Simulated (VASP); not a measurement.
# InSe (C2/m) in VASP: single point with LDA

Aim: the single point of InSe with LDA.

All numbers are computed with VASP 6.6.1; they aren't measurements. Logs are shortened: lines on timing, memory, paths and dates and some standing lists are left out, and cuts for length are marked.

## Step 1: The cell of the first run

Symmetry: C2/m, No. 12, monoclinic system. Conventional cell: a = 11.682 Å, b = 4.084 Å, c = 4.421 Å, α = 90.00°, β = 110.68°, γ = 90.00°. In (site symmetry m) has 5 Se at 2.65 to 3.43 Å and 1 In at 2.75 Å within 3.5 Å. Se (site symmetry m) has 5 In at 2.65 to 3.43 Å and 3 Se at 3.34 to 3.55 Å within 3.6 Å.

## Step 2: Single point, LDA

Input file INCAR:

```
ALGO = Normal ; EDIFF = 1E-6
ENCUT = 520 ; GGA = CA
ISIF = 2 ; ISMEAR = 0
LASPH = True ; LCHARG = True
LELF = True ; LREAL = False
LVHAR = True ; LWAVE = False
NBANDS = 27 ; NELM = 100
PREC = Accurate ; SIGMA = 0.02
```

Input file KPOINTS:

```
k-points
0
Gamma
  8 8 6
```

Input file POSCAR:

```
InSe
1.0
    5.8401454650     -2.0417519322      0.1090341976
    5.8401454650      2.0417519322      0.1090341976
   -1.6380102680      0.0000000000      4.1059203289
In Se
2 2
Direct
    0.1151443553      0.1151443553      0.9811385753
    0.8848556447      0.8848556447      0.0188614247
    0.3474714686      0.3474714686      0.3673262059
    0.6525285314      0.6525285314      0.6326737941
```

Potentials or basis: VASP PAW LDA potentials, release 64 (In_d, Se).

Started as:

```
$ cat potpaw_LDA.64/In_d/POTCAR potpaw_LDA.64/Se/POTCAR > POTCAR
$ mpirun -np 1 vasp_std > vasp.out
```

OUTCAR:

```text
EDIFF = 1E-6
   ENCUT = 520
   GGA = CA
   ISIF = 2
   ISMEAR = 0
   LASPH = True
   LREAL = False
   NELM = 100
   PREC = Accurate

 ion  position               nearest neighbor table
   1  0.115  0.115  0.981-   3 2.65   4 2.68   4 2.68   2 2.75   2 3.71   2 3.71
   2  0.885  0.885  0.019-   4 2.65   3 2.68   3 2.68   1 2.75   1 3.71   1 3.71
   3  0.347  0.347  0.367-   1 2.65   2 2.68   2 2.68
   4  0.653  0.653  0.633-   2 2.65   1 2.68   1 2.68

  LATTYP: Found a base centered monoclinic cell.
 ALAT       =    11.6823263965
 B/A-ratio  =     0.3495454352
 C/A-ratio  =     0.3784002230
 COS(beta)  =    -0.3531383560

  Lattice vectors:

 A1 = (   5.8401454650,  -2.0417519322,   0.1090341976)
 A2 = (   5.8401454650,   2.0417519322,   0.1090341976)
 A3 = (  -1.6380102680,   0.0000000000,   4.1059203289)

Analysis of symmetry for initial positions (statically):
=====================================================================
 Subroutine PRICEL returns:
 Original cell was already a primitive cell.

 Routine SETGRP: Setting up the symmetry group for a
 base centered monoclinic supercell.

 Subroutine GETGRP returns: Found  4 space group operations
 (whereof  4 operations were pure point group operations)
 out of a pool of  4 trial point group operations.

The static configuration has the point symmetry C_2h.

Analysis of symmetry for dynamics (positions and initial velocities):
=====================================================================
 Subroutine PRICEL returns:
 Original cell was already a primitive cell.

 Routine SETGRP: Setting up the symmetry group for a
 base centered monoclinic supercell.

 Subroutine GETGRP returns: Found  4 space group operations
 (whereof  4 operations were pure point group operations)
 out of a pool of  4 trial point group operations.

The dynamic configuration has the point symmetry C_2h.

 Subroutine INISYM returns: Found  4 space group operations
 (whereof  4 operations are pure point group operations),
 and found     1 'primitive' translations

----------------------------------------------------------------------------------------

                                     Primitive cell

  volume of cell :      98.6484

  direct lattice vectors                    reciprocal lattice vectors
     5.840145465 -2.041751932  0.109034198     0.084981357 -0.244887732  0.033902347
[... 83 lines left out ...]
   ICHARG =      2    charge: 1-file 2-atom 10-const
   ISPIN  =      1    spin polarized calculation?
   LNONCOLLINEAR =      F non collinear calculations
   LSORBIT =      F    spin-orbit coupling
   LASPH  =      T    aspherical Exc in radial PAW
   ENCUT  =  520.0 eV  38.22 Ry    6.18 a.u.  11.51 11.51  8.22*2*pi/ulx,y,z
   NELM   =    100;   NELMIN=  2; NELMDL= -5     # of ELM steps
   EDIFF  = 0.1E-05   stopping-criterion for ELM
   LREAL  =      F    real-space projection
   EDIFFG = 0.1E-04   stopping-criterion for IOM
   NSW    =      0    number of steps for IOM
   IBRION =     -1    ionic relax: 0-MD 1-quasi-New 2-CG
   NFREE  =      0    steps in history (QN), initial steepest desc. (CG)
   ISIF   =      2    stress and relaxation
   ISYM   =      2    0-nonsym 1-usesym 2-fastsym
   POTIM  = 0.5000    time-step for ionic-motion
   TEBEG  =    0.0;   TEEND  =   0.0 temperature during run
   PSTRESS=    0.0 pullay stress
   NELECT =      38.0000    total number of electrons
   NUPDOWN=      -1.0000    fix difference up-down
   EMIN   =  10.00;   EMAX   =-10.00  energy-range for DOS
   EFERMI =   0.00;   METHOD = LEGACY
   ISMEAR =     0;   SIGMA  =   0.02  broadening in eV -4-tet -1-fermi 0-gaus
   EFERMI_NEDOS =   21; number of points for ismear=-14 and -15
   IALGO  =     38    algorithm
   IMIX   =      4    mixing-type and parameters
     AMIX     =   0.40;   BMIX     =  1.00
     AMIX_MAG =   1.60;   BMIX_MAG =  1.00
  volume/ion in A,a.u.               =      24.66       166.43
  Fermi-wavevector in a.u.,A,eV,Ry     =   1.191167  2.250980 19.305027  1.418879
  Thomas-Fermi vector in A             =   2.327235
   LORBIT       =      0    0 simple, 1 ext, 2 COOP (PROOUT), +10 PAW based schemes
   GGA     = CA    functional components
   LHFCALC =     F    Hartree Fock is set to
   AEXX    =    0.0000 exact exchange contribution
   IVDW    =     0    specifies the selected vdW correction
   LEPSILON=     F    determine dielectric tensor
   LRPA    =     F    only Hartree local field effects (RPA)
 non-spin polarized calculation
 Gauss-broadening in eV      SIGMA  =   0.02
  energy-cutoff  :      520.00
  volume of cell :       98.65
 maximum number of plane-waves:      2676
 NGX is ok and might be reduce to    48

 number of electron      38.0000001 magnetization

 Free energy of the ion-electron system (eV)
  ---------------------------------------------------
  ext. energy  EPLUGINS =         0.00000000
  ---------------------------------------------------
  free energy    TOTEN  =       -16.65450536 eV

  energy without entropy =      -16.65450536  energy(sigma->0) =      -16.65450536

 E-fermi :   5.5874     XC(G=0): -10.1608

 val. band max:        5.4868858493   @ k =  -0.2500  -0.2500   0.3333
 cond. band min:       5.9871664444   @ k =   0.3750   0.3750  -0.0000
 fundamental gap:      0.5002805951
 Fermi energy:         5.5873588160

 k-point     1 :       0.0000    0.0000    0.0000
  band No.  band energies     occupation
      1      -9.3024      2.00000
      2      -9.1973      2.00000
      3      -8.9290      2.00000
      4      -8.9148      2.00000
      5      -8.8766      2.00000
      6      -8.8718      2.00000
[... 709 lines left out ...]
     26      12.1400      0.00000
     27      13.2342      0.00000

 [... further k-points ...]
[... 5 lines left out ...]
  --------------------------------------------------------------------------------------
  -------------------------------------------------------------------------------------
  Total        0.1392411      0.1100456      0.0916027      0.0000000      0.0000000      0.0091580
  in kB        2.2614555      1.7872842      1.4877465      0.0000000      0.0000000      0.1487383
  external PRESSURE =       1.8454954 kB  Pullay stress =       0.0000000 kB

 VOLUME and BASIS-vectors are now :
 -----------------------------------------------------------------------------
  energy-cutoff  :      520.00
  volume of cell :       98.65
      direct lattice vectors                 reciprocal lattice vectors
     5.840145465 -2.041751932  0.109034198     0.084981357 -0.244887732  0.033902347
     5.840145465  2.041751932  0.109034198     0.084981357  0.244887732  0.033902347
    -1.638010268  0.000000000  4.105920329    -0.004513421  0.000000000  0.241750178

 POSITION                                       TOTAL-FORCE (eV/Angst)
 -----------------------------------------------------------------------------------
     -0.26220      0.00000      4.05359        -0.017325      0.000000      0.005082
     10.30448      0.00000      0.27040         0.017325      0.000000     -0.005082
      3.45688      0.00000      1.58398         0.000154      0.000000      0.022049
      6.58540      0.00000      2.74000        -0.000154      0.000000     -0.022049
 -----------------------------------------------------------------------------------
    total drift:                                0.000000     -0.000000     -0.000000

  FREE ENERGIE OF THE ION-ELECTRON SYSTEM (eV)
  ---------------------------------------------------
  free  energy   TOTEN  =       -16.6545053581 eV

  energy  without entropy=      -16.6545053581  energy(sigma->0) =      -16.65450536
```

stdout:

```text
POSCAR found type information on POSCAR InSe
 POSCAR found :  2 types and       4 ions
 scaLAPACK will be used
 LDA part: xc-table for (Slater(with rela. corr.)+CA(PZ))
 , standard interpolation
 POSCAR, INCAR and KPOINTS ok, starting setup
 FFT: planning ... GRIDC
 FFT: planning ... GRID_SOFT
 FFT: planning ... GRID
 WAVECAR not read
 entering main loop
```

Wall time 5.8 min (1 thread of Intel Xeon Platinum 8488C (Sapphire Rapids), shared host); peak memory 0.4 GiB.

What came out:

```yaml
Free_energy: -16.6545 eV
Pressure: 0.2 GPa
Largest_force: 0.022 eV/Å
Band_gap_on_the_k_mesh: 0.50 eV (least direct gap 0.98 eV)
```

Forces on the atoms (eV/Å):
```
In  -0.017  0.000  0.005
In   0.017  0.000 -0.005
Se   0.000  0.000  0.022
Se   0.000  0.000 -0.022
```

Caveat: spin-orbit coupling is left out, which moves the levels of the heavy elements.
